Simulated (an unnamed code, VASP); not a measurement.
Zn36H2O37: VASP beside the unnamed code

```
CELL_PARAMETERS angstrom
9.75000 0.00000 0.00000
0.00000 10.41400 0.00000
0.00000 0.00000 22.06736
ATOMIC_POSITIONS crystal
Zn 0.16667 0.00000 0.11329
Zn 0.00000 0.25000 0.15580
Zn 0.99875 0.99975 0.24325
Zn 0.16513 0.25566 0.28247
Zn 0.15968 0.00221 0.37136
Zn 0.99952 0.27185 0.39780
Zn 0.16667 0.50000 0.11329
Zn 0.00000 0.75000 0.15580
Zn 0.99849 0.50625 0.24296
Zn 0.16903 0.75127 0.28653
Zn 0.16552 0.50669 0.37422
Zn 0.99715 0.76675 0.40189
Zn 0.50000 0.00000 0.11329
Zn 0.33333 0.25000 0.15580
Zn 0.33063 0.00403 0.24132
Zn 0.50047 0.25131 0.28113
Zn 0.51120 0.99818 0.36751
Zn 0.33558 0.27852 0.39600
Zn 0.50000 0.50000 0.11329
Zn 0.33333 0.75000 0.15580
Zn 0.33300 0.50321 0.24257
Zn 0.50041 0.75504 0.27846
Zn 0.50466 0.50723 0.36971
Zn 0.34895 0.73616 0.41558
Zn 0.83333 0.00000 0.11329
Zn 0.66667 0.25000 0.15580
Zn 0.67133 0.00200 0.24224
Zn 0.83454 0.25425 0.28319
Zn 0.83200 0.99641 0.37719
Zn 0.66598 0.26761 0.39751
Zn 0.83333 0.50000 0.11329
Zn 0.66667 0.75000 0.15580
Zn 0.66812 0.50311 0.24264
Zn 0.82882 0.75159 0.28866
Zn 0.83016 0.50658 0.37641
Zn 0.64493 0.76066 0.41771
O 0.16667 0.18850 0.11329
O 0.00000 0.43850 0.15580
O 0.00017 0.19028 0.24310
O 0.16569 0.44539 0.28521
O 0.16913 0.19216 0.37128
O 0.99981 0.44769 0.41289
O 0.16667 0.68850 0.11329
O 0.00000 0.93850 0.15580
O 0.99872 0.69578 0.24595
O 0.16799 0.94280 0.28555
O 0.17313 0.69880 0.37613
O 0.00269 0.94509 0.41550
O 0.50000 0.18850 0.11329
O 0.33333 0.43850 0.15580
O 0.33116 0.19288 0.24287
O 0.50032 0.44011 0.28240
O 0.49743 0.18869 0.36958
O 0.33649 0.45346 0.41169
O 0.50000 0.68850 0.11329
O 0.33333 0.93850 0.15580
O 0.32958 0.69205 0.24179
O 0.49909 0.94602 0.28144
O 0.50195 0.69356 0.36028
O 0.33551 0.93819 0.41148
O 0.83333 0.18850 0.11329
O 0.66667 0.43850 0.15580
O 0.66885 0.19148 0.24287
O 0.83362 0.44445 0.28618
O 0.83427 0.18907 0.37075
O 0.66345 0.44302 0.41318
O 0.83333 0.68850 0.11329
O 0.66667 0.93850 0.15580
O 0.67083 0.69191 0.24170
O 0.83386 0.94236 0.28654
O 0.82306 0.69718 0.37782
O 0.66392 0.94445 0.41392
O 0.49009 0.72848 0.48070
H 0.49352 0.64280 0.49809
H 0.34410 0.96603 0.45334
```

Alike in both runs: task single point; functional LDA; k mesh 1 × 1 × 1; occupations gaussian, width 0.03 eV; no spin polarisation.

```csv
,VASP,unnamed code
version,VASP 6.6.1,unnamed code
potentials or method,"VASP PAW LDA potentials, release 64 (Zn, O, H)","scalar-relativistic, plane waves, PAW"
plane-wave cutoff (eV),520,420
valence electrons in the cell,656,656
```

The unnamed code gave:

```
rms of the force components (eV/Å) : 0.453
```

**Question.** Which values does VASP return?

**Answer.** rms of the force components (eV/Å): 0.441.

LDA's correlation is that of Perdew and Zunger in VASP and of Perdew and Wang (1992) in the unnamed code.

Time and hardware:

- unnamed code: 8.3 s of wall time on 8 threads of an Intel Xeon Platinum 8488C (Sapphire Rapids), started by `dft run input.yaml --threads 8 --pin off --max-ram 15360MiB --backend cpu --events-out ev --progress --plain --runs-dir out`.

Each run was timed once on a host shared with other jobs, which can slow it. A time includes anything else that the run computed. The unnamed code was a development build.
